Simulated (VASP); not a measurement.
A run of VASP 6.6.1 is set up as follows.

INCAR

```
  PREC = Accurate
  ENCUT = 520
  EDIFF = 1E-6
  ISMEAR = -1
  SIGMA = 0.1
  LREAL = F
  LASPH = T
  NELM = 80
  ALGO = Normal
  ISIF = 2
  LWAVE = F
  LCHARG = F
  GGA = PE
  NBANDS = 12
```

The input KPOINTS:

```
regular mesh
0
Gamma
  24 24 24
```

The input POSCAR:

```
Cr
1.0
    0.0000000000      1.8122410358      1.8122410358
    1.8122410358      0.0000000000      1.8122410358
    1.8122410358      1.8122410358      0.0000000000
Cr
1
Direct
    0.0000000000      0.0000000000      0.0000000000
```

Potentials or basis: VASP PAW PBE potentials, release 64 (Cr_pv).

Launch:

```sh
$ cat potpaw_PBE.64/Cr_pv/POTCAR > POTCAR
$ mpirun -np 1 vasp_std > vasp.out
```

(1) What does it give for the band gap on the k mesh?

(2) What does it give for the pressure?

## Answers

(1) zero (band 6 reaches 12.80 eV, above the bottom of band 7 at 9.88 eV).

(2) -0.5 GPa.

Caveat: the run has no spin polarisation.

Run time: the PBE single point behind this took 37 s of wall time on one MPI rank of Intel Xeon 6975P-C. The host was shared, so the time is rough.
